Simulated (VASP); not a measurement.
Wanted: the native input for a VASP 6.6.1 run.

- Task: electric field gradients
- Functional: PBEsol
- Potentials or basis: VASP PAW PBE potentials, release 64 (Se)
- Cutoff: 400 eV
- k mesh: 6 × 6 × 5
- Occupations: fermi-dirac, width 0.03 eV
- Spin: no spin polarisation
- Dipole correction: no
- Further INCAR settings: ALGO = Normal; EDIFF = 1e-08; NBANDS = 16

The structure of Se lies in POSCAR:

```
Se
1.0
    4.3661999489      0.0000000000      0.0000000000
   -2.1830999745      3.7812400738      0.0000000000
    0.0000000000      0.0000000000      5.0526720000
Se
3
Direct
    0.2254000000      0.0000000000      0.3333333333
    0.0000000000      0.2254000000      0.6666666667
    0.7746000000      0.7746000000      0.0000000000
```

This cell differs from its parent crystal: zz strain of +2 %.

One way to write it, as run:

INCAR

```
SYSTEM = Se
PREC = Accurate
ENCUT = 400
EDIFF = 1E-8
ISMEAR = -1
SIGMA = 0.03
LREAL = .False.
LASPH = .True.
NELM = 120
ALGO = Normal
ISIF = 2
LWAVE = .False.
LCHARG = .False.
GGA = PS
LEFG = .True.
NBANDS = 16
GGA_COMPAT = .False.
```

KPOINTS

```
Automatic mesh
0
Gamma
  6 6 5
  0 0 0
```

Potentials or basis: VASP PAW PBE potentials, release 64 (Se).

Command:

```console
$ cat potpaw_PBE.64/Se/POTCAR > POTCAR
$ mpirun -np 1 vasp_std > vasp.out
```

Results of the run:

| Item | Value |
| --- | --- |
| Pressure | -1.2 GPa |
| Largest force | 0.106 eV/Å |
| Band gap on the k mesh | 1.27 eV (least direct gap 1.28 eV) |
| Largest electric field gradient by atom | Se -491.1 V/Å² |

Caveat: the cell differs from its parent crystal (zz strain of +2 %); without QUAD_EFG the Cq values of the log hold for a quadrupole moment of 1 mb, not for the nuclei; the PAW data sets were made with another functional, which shifts forces and pressure a little.

Run time: 24 s on 1 thread of Intel(R) Xeon(R) Processor (Emerald Rapids), with other jobs on the host, peak memory 0.17 GiB.
